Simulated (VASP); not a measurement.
# MgZrH4 (P4/mmm) in VASP: a series of runs, part 2 of 2

VASP 6.6.1.

## Step 3: Single point, PBE

This run uses another cell than the first one, of 8.88 Å³/atom.

INCAR

```
SYSTEM = MgZrH4
PREC     = Accurate       ! precision mode
ENCUT    = 600            ! plane-wave cutoff, eV
EDIFF    = 1E-6           ! SCF threshold, eV
ISMEAR   = 0              ! smearing method
SIGMA    = 0.15           ! smearing width, eV
LREAL    = .FALSE.        ! projectors in reciprocal space
LASPH    = .TRUE.         ! aspherical terms in the spheres
NELM     = 120            ! most SCF steps
ALGO     = Normal         ! electronic algorithm
ISIF     = 2              ! what is computed and relaxed
LWAVE    = .FALSE.        ! write WAVECAR
LCHARG   = .FALSE.        ! write CHGCAR
GGA      = PE             ! functional
NBANDS   = 18             ! bands
GGA_COMPAT= .FALSE.
```

KPOINTS

```
regular mesh
0
G
  3 3 3
  0 0 0
```

POSCAR

```
MgZrH4
1.0
    3.2470149877      0.0000000000      0.0000000000
    0.0000000000      3.2470149877      0.0000000000
    0.0000000000      0.0000000000      5.0515625978
Mg Zr H
1 1 4
Direct
    0.5000000000      0.5000000000      0.0000000000
    0.0000000000      0.0000000000      0.5000000000
    0.0000000000      0.5000000000      0.7576633524
    0.5000000000      0.0000000000      0.7576633524
    0.0000000000      0.5000000000      0.2423366476
    0.5000000000      0.0000000000      0.2423366476
```

Potentials or basis: VASP PAW PBE potentials, release 64 (Mg, Zr_sv, H).

Command:

```sh
$ cat potpaw_PBE.64/Mg/POTCAR potpaw_PBE.64/Zr_sv/POTCAR potpaw_PBE.64/H/POTCAR > POTCAR
$ mpirun -np 1 vasp_std > vasp.out
```

OUTCAR:

```text
SYSTEM = MgZrH4
   PREC = Accurate
   ENCUT = 600
   EDIFF = 1E-6
   ISMEAR = 0
   LREAL = .FALSE.
   LASPH = .TRUE.
   NELM = 120
   ISIF = 2
   GGA = PE

 ion  position               nearest neighbor table
   1  0.500  0.500  0.000-   3 2.03   4 2.03   5 2.03   6 2.03   4 2.03   6 2.03   3 2.03   5 2.03
                             2 3.41   2 3.41   2 3.41   2 3.41   2 3.41   2 3.41   2 3.41   2 3.41
   2  0.000  0.000  0.500-   3 2.08   4 2.08   5 2.08   6 2.08   3 2.08   5 2.08   4 2.08   6 2.08
                             1 3.41   1 3.41   1 3.41   1 3.41   1 3.41   1 3.41   1 3.41   1 3.41
[... 318 lines left out ...]
  Total       -0.1287547     -0.1287547      0.0181564      0.0000000     -0.0000000      0.0000000
  in kB       -3.8732827     -3.8732827      0.5461931      0.0000000     -0.0000000      0.0000000
  external PRESSURE =      -2.4001241 kB  Pullay stress =       0.0000000 kB

 VOLUME and BASIS-vectors are now :
 -----------------------------------------------------------------------------
  energy-cutoff  :      600.00
  volume of cell :       53.26
      direct lattice vectors                 reciprocal lattice vectors
     3.247014988  0.000000000  0.000000000     0.307975172  0.000000000  0.000000000
     0.000000000  3.247014988  0.000000000     0.000000000  0.307975172  0.000000000
     0.000000000  0.000000000  5.051562598     0.000000000  0.000000000  0.197958549

 POSITION                                       TOTAL-FORCE (eV/Angst)
 -----------------------------------------------------------------------------------
      1.62351      1.62351      0.00000         0.000000     -0.000000     -0.000000
      0.00000      0.00000      2.52578         0.000000     -0.000000     -0.000000
      0.00000      1.62351      3.82738        -0.000000     -0.000000      0.016508
      1.62351      0.00000      3.82738         0.000000     -0.000000      0.016508
      0.00000      1.62351      1.22418         0.000000     -0.000000     -0.016508
      1.62351      0.00000      1.22418         0.000000      0.000000     -0.016508
 -----------------------------------------------------------------------------------
    total drift:                               -0.000000     -0.000000      0.000000

  FREE ENERGIE OF THE ION-ELECTRON SYSTEM (eV)
  ---------------------------------------------------
  free  energy   TOTEN  =       -25.7011379615 eV

  energy  without entropy=      -25.7006592966  energy(sigma->0) =      -25.70089863
```

OSZICAR:

```text
N       E                     dE             d eps       ncg     rms          rms(c)
DAV:   1     0.107249330075E+03    0.10725E+03   -0.92234E+03   216   0.102E+03
DAV:   2    -0.202329644444E+02   -0.12748E+03   -0.12274E+03   254   0.257E+02
DAV:   3    -0.275836603677E+02   -0.73507E+01   -0.72940E+01   392   0.496E+01
DAV:   4    -0.277871246583E+02   -0.20346E+00   -0.20340E+00   248   0.572E+00
DAV:   5    -0.277887883053E+02   -0.16636E-02   -0.16636E-02   314   0.588E-01    0.170E+01
DAV:   6    -0.260945185637E+02    0.16943E+01   -0.17418E+00   234   0.893E+00    0.667E+00
DAV:   7    -0.257146591513E+02    0.37986E+00   -0.85302E-01   264   0.522E+00    0.106E+00
DAV:   8    -0.257008046019E+02    0.13855E-01   -0.78609E-02   248   0.184E+00    0.422E-01
DAV:   9    -0.257013083075E+02   -0.50371E-03   -0.56503E-03   242   0.522E-01    0.149E-01
DAV:  10    -0.257011735317E+02    0.13478E-03   -0.73218E-04   246   0.205E-01    0.519E-02
DAV:  11    -0.257011408059E+02    0.32726E-04   -0.15606E-04   260   0.708E-02    0.290E-02
DAV:  12    -0.257011384000E+02    0.24059E-05   -0.19500E-05   234   0.307E-02    0.671E-03
DAV:  13    -0.257011379615E+02    0.43844E-06   -0.54239E-07   162   0.553E-03
   1 F= -.25701138E+02 E0= -.25700899E+02  d E =-.478665E-03
```

It took 8.2 s on 1 thread of AMD EPYC 7R13 (Zen 3), shared host; peak memory 0.15 GiB.

What came out:

```yaml
Free_energy: -25.7011 eV
Pressure: -0.2 GPa
Largest_force: 0.017 eV/Å
Band_gap_on_the_k_mesh: 0.54 eV (least direct gap 1.81 eV)
```

Forces on the atoms (eV/Å):
```
Mg   0.000  0.000  0.000
Zr   0.000  0.000  0.000
H    0.000  0.000  0.017
H    0.000  0.000  0.017
H    0.000  0.000 -0.017
H    0.000  0.000 -0.017
```

Caveat: the k points lie up to 0.65 Å⁻¹ apart. A k mesh can miss the band edges.

## Step 4: Single point, PBE

This run uses another cell than the first one, of 11.16 Å³/atom.

INCAR

```
SYSTEM = MgZrH4
ALGO     = Normal         ! electronic algorithm
EDIFF    = 1E-6           ! SCF threshold, eV
ENCUT    = 600            ! plane-wave cutoff, eV
GGA      = PE             ! functional
GGA_COMPAT= .FALSE.      
ISIF     = 2              ! what is computed and relaxed
ISMEAR   = 0              ! smearing method
LASPH    = .TRUE.         ! aspherical terms in the spheres
LCHARG   = .TRUE.         ! write CHGCAR
LELF     = .TRUE.         ! ELF
LREAL    = .FALSE.        ! projectors in reciprocal space
LVHAR    = .TRUE.       
LWAVE    = .FALSE.        ! write WAVECAR
NBANDS   = 18             ! bands
NELM     = 120            ! most SCF steps
PREC     = Accurate       ! precision mode
SIGMA    = 0.15           ! smearing width, eV
```

KPOINTS

```
k-points
0
G
  3 3 3
  0 0 0
```

POSCAR

```
MgZrH4
1.0
    4.3284085276      0.0000000000      0.0000000000
    0.0000000000      4.3284085276      0.0000000000
    0.0000000000      0.0000000000      3.5744110255
Mg Zr H
1 1 4
Direct
    0.5000000000      0.5000000000      0.5000000000
    0.0000000000      0.0000000000      0.5000000000
    0.5000000000      0.5000000000      0.0000000000
    0.0000000000      0.5000000000      0.0000000000
    0.5000000000      0.0000000000      0.0000000000
    0.0000000000      0.0000000000      0.0000000000
```

Potentials or basis: VASP PAW PBE potentials, release 64 (Mg, Zr_sv, H).

Command:

```sh
$ cat potpaw_PBE.64/Mg/POTCAR potpaw_PBE.64/Zr_sv/POTCAR potpaw_PBE.64/H/POTCAR > POTCAR
$ mpirun -np 1 vasp_std > vasp.out
```

OUTCAR:

```text
SYSTEM = MgZrH4
   EDIFF = 1E-6
   ENCUT = 600
   GGA = PE
   ISIF = 2
   ISMEAR = 0
   LASPH = .TRUE.
   LREAL = .FALSE.
   NELM = 120
   PREC = Accurate

 ion  position               nearest neighbor table
   1  0.500  0.500  0.500-   3 1.79   3 1.79   2 3.06   2 3.06   2 3.06   2 3.06
   2  0.000  0.000  0.500-   6 1.79   6 1.79   1 3.06   1 3.06   1 3.06   1 3.06
   3  0.500  0.500  0.000-   1 1.79   1 1.79
   4  0.000  0.500  0.000-
   5  0.500  0.000  0.000-
   6  0.000  0.000  0.000-   2 1.79   2 1.79

  LATTYP: Found a simple tetragonal cell.
 ALAT       =     4.3284085276
 C/A-ratio  =     0.8258026022

  Lattice vectors:

 A1 = (   4.3284085276,   0.0000000000,   0.0000000000)
 A2 = (   0.0000000000,   4.3284085276,   0.0000000000)
 A3 = (   0.0000000000,   0.0000000000,   3.5744110255)

Analysis of symmetry for initial positions (statically):
=====================================================================
 Subroutine PRICEL returns:
 Original cell was already a primitive cell.

 Routine SETGRP: Setting up the symmetry group for a
 simple tetragonal supercell.

 Subroutine GETGRP returns: Found 16 space group operations
 (whereof 16 operations were pure point group operations)
 out of a pool of 16 trial point group operations.

The static configuration has the point symmetry D_4h.

Analysis of symmetry for dynamics (positions and initial velocities):
=====================================================================
 Subroutine PRICEL returns:
 Original cell was already a primitive cell.

 Routine SETGRP: Setting up the symmetry group for a
 simple tetragonal supercell.

 Subroutine GETGRP returns: Found 16 space group operations
[... 110 lines left out ...]
   IMIX   =      4    mixing-type and parameters
     AMIX     =   0.40;   BMIX     =  1.00
     AMIX_MAG =   1.60;   BMIX_MAG =  1.00
  volume/ion in A,a.u.               =      11.16        75.32
  Fermi-wavevector in a.u.,A,eV,Ry     =   1.056522  1.996538 15.187359  1.116239
  Thomas-Fermi vector in A             =   2.191761
   LORBIT       =      0    0 simple, 1 ext, 2 COOP (PROOUT), +10 PAW based schemes
   GGA     = PE    functional components
   LHFCALC =     F    Hartree Fock is set to
   AEXX    =    0.0000 exact exchange contribution
   IVDW    =     0    specifies the selected vdW correction
   LEPSILON=     F    determine dielectric tensor
   LRPA    =     F    only Hartree local field effects (RPA)
 non-spin polarized calculation
 Gauss-broadening in eV      SIGMA  =   0.15
  energy-cutoff  :      600.00
  volume of cell :       66.97
 maximum number of plane-waves:      2255
 NGX is ok and might be reduce to    36

 number of electron      17.9999998 magnetization

 Free energy of the ion-electron system (eV)
  ---------------------------------------------------
  ext. energy  EPLUGINS =         0.00000000
  ---------------------------------------------------
  free energy    TOTEN  =       -19.50308224 eV

  energy without entropy =      -19.44600938  energy(sigma->0) =      -19.47454581

 E-fermi :   3.7109     XC(G=0):  -9.4118

 val. band max:        3.4808997383   @ k =   0.0000   0.0000   0.0000
 cond. band min:       3.7205234842   @ k =   0.3333   0.3333   0.3333
 fundamental gap:      0.2396237459
 Fermi energy:         3.7109182646

 k-point     1 :       0.0000    0.0000    0.0000
  band No.  band energies     occupation
      1     -46.1054      2.00000
      2     -24.1229      2.00000
      3     -24.1229      2.00000
      4     -23.9773      2.00000
      5      -4.6019      2.00000
      6      -1.5633      2.00000
[... 103 lines left out ...]
      5      -1.8266      2.00000
      6      -0.1296      2.00000
[... 10 lines left out ...]
     17      11.0809      0.00000
     18      12.8667      0.00000

------------------------ aborting loop because EDIFF is reached ----------------------------------------

  FORCE on cell =-STRESS in cart. coord.  units (eV):
  Direction    XX          YY          ZZ          XY          YZ          ZX
  --------------------------------------------------------------------------------------
  -------------------------------------------------------------------------------------
  Total        0.0893236      0.0893236     -0.0505505      0.0000000     -0.0000000      0.0000000
  in kB        2.1370557      2.1370557     -1.2094131      0.0000000     -0.0000000      0.0000000
  external PRESSURE =       1.0215661 kB  Pullay stress =       0.0000000 kB

 VOLUME and BASIS-vectors are now :
 -----------------------------------------------------------------------------
  energy-cutoff  :      600.00
  volume of cell :       66.97
      direct lattice vectors                 reciprocal lattice vectors
     4.328408528  0.000000000  0.000000000     0.231031797  0.000000000  0.000000000
     0.000000000  4.328408528  0.000000000     0.000000000  0.231031797  0.000000000
     0.000000000  0.000000000  3.574411025     0.000000000  0.000000000  0.279766371

 POSITION                                       TOTAL-FORCE (eV/Angst)
 -----------------------------------------------------------------------------------
      2.16420      2.16420      1.78721         0.000000      0.000000      0.000000
      0.00000      0.00000      1.78721         0.000000      0.000000      0.000000
      2.16420      2.16420      0.00000         0.000000      0.000000      0.000000
      0.00000      2.16420      0.00000         0.000000      0.000000      0.000000
      2.16420      0.00000      0.00000         0.000000      0.000000      0.000000
      0.00000      0.00000      0.00000         0.000000      0.000000      0.000000
 -----------------------------------------------------------------------------------
    total drift:                               -0.000000     -0.000000     -0.000000

  FREE ENERGIE OF THE ION-ELECTRON SYSTEM (eV)
  ---------------------------------------------------
  free  energy   TOTEN  =       -19.5030822446 eV

  energy  without entropy=      -19.4460093758  energy(sigma->0) =      -19.47454581
```

OSZICAR:

```text
N       E                     dE             d eps       ncg     rms          rms(c)
DAV:   1     0.918059086336E+02    0.91806E+02   -0.80978E+03   216   0.941E+02
DAV:   2    -0.158724356378E+02   -0.10768E+03   -0.10476E+03   292   0.239E+02
DAV:   3    -0.224614368498E+02   -0.65890E+01   -0.65463E+01   364   0.449E+01
DAV:   4    -0.225463075954E+02   -0.84871E-01   -0.84767E-01   272   0.511E+00
DAV:   5    -0.225479733158E+02   -0.16657E-02   -0.16648E-02   288   0.544E-01    0.129E+01
DAV:   6    -0.196232639548E+02    0.29247E+01   -0.51376E+00   238   0.121E+01    0.390E+00
DAV:   7    -0.194986233705E+02    0.12464E+00   -0.69122E-01   264   0.428E+00    0.160E+00
DAV:   8    -0.195003872613E+02   -0.17639E-02   -0.79574E-02   260   0.168E+00    0.659E-01
DAV:   9    -0.195035509913E+02   -0.31637E-02   -0.14828E-02   258   0.734E-01    0.229E-01
DAV:  10    -0.195030590431E+02    0.49195E-03   -0.39574E-03   228   0.362E-01    0.443E-02
DAV:  11    -0.195030846911E+02   -0.25648E-04   -0.18365E-04   260   0.835E-02    0.195E-02
DAV:  12    -0.195030824947E+02    0.21964E-05   -0.15704E-05   232   0.243E-02    0.557E-03
DAV:  13    -0.195030822446E+02    0.25009E-06   -0.17788E-06   198   0.953E-03
   1 F= -.19503082E+02 E0= -.19474546E+02  d E =-.570729E-01
```

It took 10 s on 1 thread of AMD EPYC 7R13 (Zen 3), shared host; peak memory 0.16 GiB.

Results:

- Free energy: -19.5031 eV
- Pressure: 0.1 GPa
- Band gap on the k mesh: zero (bands 9 and 10 overlap by 0.64 eV)

Levels at points of the mesh, in eV from the Fermi level:
| k point | band 6 | band 7 | band 8 | band 9 | band 10 | band 11 |
| --- | --- | --- | --- | --- | --- | --- |
| (0.00, 0.00, 0.00) | -5.27 | -3.32 | -0.23 | 0.60 | 1.85 | 1.85 |

Caveat: the k points lie up to 0.59 Å⁻¹ apart, too coarse for converged energies and pressures of a metal.

## Step 5: The runs side by side

```tsv
cell	gap on the mesh (eV)	pressure (GPa)	largest force (eV/Å)
a = 4.309, b = 4.309, c = 2.853 Å, 6 atoms, atomic positions A	none	0.1	0.01
a = 3.247, b = 3.247, c = 5.052 Å, 6 atoms, atomic positions B	0.54	-0.2	0.02
a = 4.328, b = 4.328, c = 3.574 Å, 6 atoms, atomic positions C	none	0.1	-
```

Alike in all rows: task single point; level PBE; potentials or basis VASP PAW PBE potentials, release 64 (Mg, Zr_sv, H); no spin polarisation; k mesh 3 × 3 × 3; cutoff (eV) 600; smearing gaussian 0.15 eV.

Caveats: all runs use coarse meshes.

Total energies depend on the potentials used, so only differences within one code and one set of settings carry meaning.

The gap in the log of VASP goes by the Fermi energy; the results here count the filled bands.